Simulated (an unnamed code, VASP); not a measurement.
# KSrZrSbO6 in VASP and in the unnamed code

Contents of POSCAR:

```
KSrZrSbO6
1.0
    4.0562516584      0.0000000000     -4.0562516584
   -4.0562516584      0.0000000000     -4.0562516584
    0.0000000000      8.1125033168      0.0000000000
Zr K O Sb Sr
2 2 12 2 2
Direct
    0.0000000000      0.0000000000      0.0000000000
    0.5000000000      0.5000000000      0.5000000000
    0.5000000000      0.0000000000      0.7500000000
    0.0000000000      0.5000000000      0.2500000000
    0.2562287043      0.7437712957      0.0000000000
    0.7562287043      0.2437712957      0.5000000000
    0.7437712957      0.2562287043      0.0000000000
    0.2437712957      0.7562287043      0.5000000000
    0.5000000000      0.5000000000      0.7562287043
    0.0000000000      0.0000000000      0.2562287043
    0.5000000000      0.5000000000      0.2437712957
    0.0000000000      0.0000000000      0.7437712957
    0.7437712957      0.7437712957      0.0000000000
    0.2437712957      0.2437712957      0.5000000000
    0.2562287043      0.2562287043      0.0000000000
    0.7562287043      0.7562287043      0.5000000000
    0.5000000000      0.5000000000      0.0000000000
    0.0000000000      0.0000000000      0.5000000000
    0.5000000000      0.0000000000      0.2500000000
    0.0000000000      0.5000000000      0.7500000000
```

INCAR.step1

```
  PREC = Accurate
  ENCUT = 520
  ISMEAR = 0
  SIGMA = 0.02
  LREAL = Auto
  LASPH = True
  NELM = 100
  NBANDS = 88
  GGA = PE
  ALGO = Normal
  EDIFF = 1E-4
  LWAVE = True
  LCHARG = False
```

Contents of INCAR.step2:

```
  PREC = Accurate
  ENCUT = 520
  EDIFF = 1E-6
  ISMEAR = 0
  SIGMA = 0.02
  LREAL = Auto
  LASPH = True
  NELM = 100
  ALGO = Normal
  ISIF = 2
  LWAVE = False
  LCHARG = False
  METAGGA = R2SCAN
  LMIXTAU = True
  NBANDS = 88
  ISTART = 1
```

File KPOINTS:

```
regular mesh
0
Gamma
  4 4 2
```

Input for the unnamed code:

```yaml
crystal:
  lattice:
    - [4.0562516584, 0.0, -4.0562516584]
    - [-4.0562516584, 0.0, -4.0562516584]
    - [0.0, 8.1125033168, 0.0]
  atoms:
    - { symbol: Zr, position: [0.0, 0.0, 0.0] }
    - { symbol: Zr, position: [0.5, 0.5, 0.5] }
    - { symbol: K, position: [0.5, 0.0, 0.75] }
    - { symbol: K, position: [0.0, 0.5, 0.25] }
    - { symbol: O, position: [0.2562287043, 0.7437712957, 0.0] }
    - { symbol: O, position: [0.7562287043, 0.2437712957, 0.5] }
    - { symbol: O, position: [0.7437712957, 0.2562287043, 0.0] }
    - { symbol: O, position: [0.2437712957, 0.7562287043, 0.5] }
    - { symbol: O, position: [0.5, 0.5, 0.7562287043] }
    - { symbol: O, position: [0.0, 0.0, 0.2562287043] }
    - { symbol: O, position: [0.5, 0.5, 0.2437712957] }
    - { symbol: O, position: [0.0, 0.0, 0.7437712957] }
    - { symbol: O, position: [0.7437712957, 0.7437712957, 0.0] }
    - { symbol: O, position: [0.2437712957, 0.2437712957, 0.5] }
    - { symbol: O, position: [0.2562287043, 0.2562287043, 0.0] }
    - { symbol: O, position: [0.7562287043, 0.7562287043, 0.5] }
    - { symbol: Sb, position: [0.5, 0.5, 0.0] }
    - { symbol: Sb, position: [0.0, 0.0, 0.5] }
    - { symbol: Sr, position: [0.5, 0.0, 0.25] }
    - { symbol: Sr, position: [0.0, 0.5, 0.75] }
basis:
  ecutwfc: 500
kpoints:
  mp_grid: { grid: [4, 4, 2] }
hamiltonian:
  xc: r2scan
scf:
  occupations: { method: gaussian, width: 0.02 }
output:
  forces: true
  stress: true
  eigenvalues: true
  write_density: true
  write_potential: true
  elf: true
  volumetric_format: npy
```

Alike in both runs: task single point; functional r2SCAN; k mesh 4 × 4 × 2; occupations gaussian, width 0.02 eV; no spin polarisation.

```csv
,VASP,unnamed code
version,VASP 6.6.1,unnamed code
potentials or method,"VASP PAW PBE potentials, release 64 (Zr_sv, K_sv, O, Sb, Sr_sv)","scalar-relativistic, plane waves, PAW"
plane-wave cutoff (eV),520,500
valence electrons in the cell,144,164
```

|  | VASP | unnamed code | unnamed code less VASP |
| --- | --- | --- | --- |
| gap on the k mesh at the Fermi level (eV) | 4.11 | 4.19 | +0.081 |
| least direct gap on the mesh (eV) | 4.11 | 4.19 | +0.081 |
| pressure (GPa) | 0.4 | 0.0 | -0.32 |

VASP's potentials were made for PBE, not for r2SCAN. With one functional, cell and mesh, what is left measures potentials, basis and numerics. VASP's potentials hold 144 valence electrons a cell and the unnamed code's 164, so a difference there can come from the potentials and not from the codes.

Spin-orbit coupling is off throughout.

Cost of the runs:

|  | VASP | unnamed code |
| --- | --- | --- |
| wall time | not given | 9.2 s |
| run on | 1 core | 8 threads |
| processor | Intel Xeon Platinum 8259CL (Skylake/Cascade Lake) | Arm Neoverse V2 |
| launch command | `mpirun -np 1 vasp_std > vasp.out` | `dft run input.yaml --threads 8 --pin off --max-ram 14336MiB --backend cpu --events-out ev --progress --plain --runs-dir out` |

Each time is that of a single run on a shared host, so it is rough. A time includes anything else that the run computed. The unnamed code was a development build. These times show the scale of the cost.
